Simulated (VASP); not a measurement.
Wanted: the native input for a VASP 6.6.1 run.

```yaml
Task: single point
Functional: LDA
Potentials_or_basis: VASP PAW LDA potentials, release 64 (Ag)
Cutoff: 500 eV
k_mesh: 8 × 8 × 8
Occupations: gaussian, width 0.1 eV
Spin: no spin polarisation
Dipole_correction: no
Further_INCAR_settings: ALGO = Normal; EDIFF = 1e-06; NBANDS = 12
```

The structure of Ag lies in POSCAR:

```
Ag
1.0
    0.0000000000      2.0045748295      2.0045748295
    2.0045748295      0.0000000000      2.0045748295
    2.0045748295      2.0045748295      0.0000000000
Ag
1
Direct
    0.0000000000      0.0000000000      0.0000000000
```

These files were run (other wordings do the same):

INCAR

```
PREC     = Accurate       # precision mode
ENCUT    = 500            # plane-wave cutoff, eV
EDIFF    = 1E-6           # SCF threshold, eV
ISMEAR   = 0              # smearing method
SIGMA    = 0.1            # smearing width, eV
LREAL    = False          # projectors in reciprocal space
LASPH    = True           # aspherical terms in the spheres
NELM     = 120            # most SCF steps
ALGO     = Normal         # electronic algorithm
ISIF     = 2              # what is computed and relaxed
LWAVE    = False          # write WAVECAR
LCHARG   = False          # write CHGCAR
GGA      = CA             # functional
NBANDS   = 12             # bands
GGA_COMPAT= False
```

KPOINTS

```
regular mesh
0
Gamma
  8 8 8
```

Potentials or basis: VASP PAW LDA potentials, release 64 (Ag).

Command:

```sh
$ cat potpaw_LDA.64/Ag/POTCAR > POTCAR
$ mpirun -np 1 vasp_std > vasp.out
```

Results of the run:

```yaml
Pressure: 0.1 GPa
Band_gap_on_the_k_mesh: zero (an odd number of electrons rules out a gap without spin polarisation)
```

It took 6.1 s on 1 thread of Intel(R) Xeon(R) Processor (Emerald Rapids), on a shared host, peak memory 0.13 GiB.
